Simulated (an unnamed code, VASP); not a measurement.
# PbO2: VASP beside the unnamed code

Contents of POSCAR:

```
PbO2
1.0
    4.7844922378      0.0000000000      0.0000000000
    0.0000000000      4.7844922378      0.0000000000
    0.0000000000      0.0000000000      3.5540963833
Pb O
2 4
Direct
    0.0000000000      0.0000000000      0.0000000000
    0.5000000000      0.5000000000      0.5000000000
    0.3079546344      0.3079546344      0.0000000000
    0.1920453656      0.8079546344      0.5000000000
    0.8079546344      0.1920453656      0.5000000000
    0.6920453656      0.6920453656      0.0000000000
```

File INCAR.step1:

```
ALGO = Normal ; EDIFF = 1E-5
ENCUT = 520 ; GGA = PE
ISIF = 2 ; ISMEAR = -1
KPAR = 4 ; LASPH = T
LCHARG = F ; LREAL = F
LWAVE = T ; NBANDS = 35
NELM = 80 ; PREC = Accurate
SIGMA = 0.02
```

INCAR.step2

```
ALGO = Normal ; EDIFF = 1E-6
ENCUT = 520 ; GGA = PE
HFSCREEN = 0.2079 ; ISIF = 2
ISMEAR = -1 ; ISTART = 1
KPAR = 4 ; LASPH = T
LCHARG = F ; LHFCALC = T
LREAL = F ; LWAVE = F
NBANDS = 35 ; NELM = 80
PREC = Accurate ; PRECFOCK = Fast
SIGMA = 0.02
```

File KPOINTS:

```
k-points
0
Gamma
  4 4 4
```

Input for the unnamed code:

```yaml
crystal:
  lattice:
    - [4.7844922378, 0.0, 0.0]
    - [0.0, 4.7844922378, 0.0]
    - [0.0, 0.0, 3.5540963833]
  atoms:
    - { symbol: Pb, position: [0.0, 0.0, 0.0] }
    - { symbol: Pb, position: [0.5, 0.5, 0.5] }
    - { symbol: O, position: [0.3079546344, 0.3079546344, 0.0] }
    - { symbol: O, position: [0.1920453656, 0.8079546344, 0.5] }
    - { symbol: O, position: [0.8079546344, 0.1920453656, 0.5] }
    - { symbol: O, position: [0.6920453656, 0.6920453656, 0.0] }
kpoints:
  mp_grid: { grid: [4, 4, 4] }
  band_path:
    path:
      - [0.0, 0.0, 0.0]
      - [0.0, 0.5, 0.0]
      - [0.5, 0.5, 0.0]
      - [0.0, 0.0, 0.5]
      - [0.0, 0.5, 0.5]
      - [0.5, 0.5, 0.5]
      - [-0.083333, -0.083333, -0.027669]
    npoints: 1
hamiltonian:
  xc: hse06
scf:
  occupations: { method: fermi_dirac, width: 0.02 }
  n_extra_bands: 5
output:
  forces: true
  stress: true
  eigenvalues: true
```

Change from the starting cell: epitaxial_xy strain -4.0%.

Alike in both runs: task single point; functional HSE06; k mesh 4 × 4 × 4; occupations fermi-dirac, width 0.02 eV; no spin polarisation.

```csv
,VASP,unnamed code
version,VASP 6.6.1,unnamed code
potentials or method,"VASP PAW PBE potentials, release 64 (Pb_d, O)","plane waves, PAW"
plane-wave cutoff (eV),520,420
valence electrons in the cell,52,52
```

|  | VASP | unnamed code | unnamed code less VASP |
| --- | --- | --- | --- |
| pressure (GPa) | 1.9 | 1.5 | -0.40 |
| traceless stress, the component that is largest in VASP (GPa) | -5.21 | -5.30 | -0.090 |
| rms of the force components (eV/Å) | 0.027 | 0.029 | +0.0012 |

Atom by atom the forces differ by 0.001 eV/Å (rms over components). The unnamed code's warnings: filled band counts differ across k points, stress exchange threshold loose, stress scf threshold loose.

The k mesh is coarse, so the values compare programs but aren't converged. Neither program's run includes spin-orbit coupling.

How long it took:

|  | VASP | unnamed code |
| --- | --- | --- |
| wall time | not given | 40 s |
| run on | 4 cores (one MPI rank each) | 2 threads |
| processor | AMD EPYC 7R43 (Zen 3) | AMD EPYC 7R13 (Zen 3) |
| GPUs | none | 1 NVIDIA H100 GPU |
| launch command | `mpirun -np 4 vasp_std > vasp.out` | not recorded |

Each time is that of a single run on a shared host, so it is rough. A run may also have computed things that aren't shown. The unnamed code was a development build.
